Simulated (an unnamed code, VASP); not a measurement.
MgS: VASP beside the unnamed code

Contents of INCAR:

```
ALGO     = Normal         # electronic algorithm
EDIFF    = 1E-6           # SCF threshold, eV
EDIFFG   = -0.01          # ionic threshold
ENCUT    = 600            # plane-wave cutoff, eV
GGA      = PE             # functional
IBRION   = 2              # ionic algorithm
ISIF     = 3              # what is computed and relaxed
ISMEAR   = 0              # smearing method
LASPH    = T              # aspherical terms in the spheres
LCHARG   = F              # write CHGCAR
LREAL    = F              # projectors in reciprocal space
LWAVE    = F              # write WAVECAR
NELM     = 60             # most SCF steps
NSW      = 100            # ionic steps
PREC     = Accurate       # precision mode
SIGMA    = 0.02           # smearing width, eV
```

KPOINTS

```
k-points
0
Gamma
  6 6 6
```

File POSCAR:

```
MgS
1.0
    5.1324592340      0.0000000000      0.0000000000
   -2.5662296170      4.4448400805      0.0000000000
    0.0000000000      0.0000000000      4.4420897421
Mg S
1 1
Direct
    0.0000000000      0.0000000000      0.0000000000
    0.0000000000      0.0000000000      0.5000000000
```

Input for the unnamed code:

```yaml
crystal:
  lattice:
    - [5.132459234, 0.0, 0.0]
    - [-2.566229617, 4.4448400805, 0.0]
    - [0.0, 0.0, 4.4420897421]
  atoms:
    - { symbol: Mg, position: [0.0, 0.0, 0.0] }
    - { symbol: S, position: [0.0, 0.0, 0.5] }
basis:
  ecutwfc: 420
kpoints:
  mp_grid: { grid: [6, 6, 6] }
hamiltonian:
  xc: pbe
scf:
  occupations: { method: gaussian, width: 0.02 }
output:
  forces: true
  stress: true
  eigenvalues: true
  write_density: true
  write_potential: true
  elf: true
  volumetric_format: npy
relax:
  adjacent_minimum: "off"
  f_tol: 0.01
  max_steps: 80
  cell: { stress_tol: 0.05 }
```

Alike in both runs: task relaxation of cell and atoms; functional PBE; k mesh 6 × 6 × 6; occupations gaussian, width 0.02 eV; no spin polarisation.

|  | VASP | unnamed code |
| --- | --- | --- |
| version | VASP 6.6.1 | unnamed code |
| potentials or method | VASP PAW PBE potentials, release 64 (Mg, S), cutoff 600 eV | scalar-relativistic, plane waves, PAW |
| valence electrons in the cell | 8 | 16 |

The unnamed code gave:

```
gap on the k mesh at the Fermi level, each at its own relaxed structure (eV) : 2.44
relaxed volume (Å³/atom)                                                     : 82.24
relaxed cell length with the largest relative difference (Å)                 : 6.529
```

Question: What did VASP give for the same quantities?

Answer: gap on the k mesh at the Fermi level, each at its own relaxed structure (eV): 2.56; relaxed volume (Å³/atom): 93.81; relaxed cell length with the largest relative difference (Å): 6.973.

One of these differences is far larger than is usual between the two programs; its cause wasn't traced. VASP's potentials hold 8 valence electrons a cell and the unnamed code's 16, so a difference there can come from the potentials and not from the codes. The unnamed code's warnings: xc potential rough in thin density.

Noted on VASP's run: the volume moved by over 15 %.

Time and hardware:

|  | VASP | unnamed code |
| --- | --- | --- |
| wall time | not given | 16 s |
| run on | 1 core | 1 thread |
| processor | Intel Xeon Platinum 8488C (Sapphire Rapids) | Intel Xeon 6975P-C (Granite Rapids) |
| launch command | `mpirun -np 1 vasp_std > vasp.out` | `dft run input.yaml --threads 1 --pin off --max-ram 2560MiB --backend cpu --events-out ev --progress --plain --runs-dir out` |

Each time is that of a single run on a shared host, so it is rough. The unnamed code's time covers its whole relaxation, of 12 steps. The unnamed code was a development build. These times show the scale of the cost.
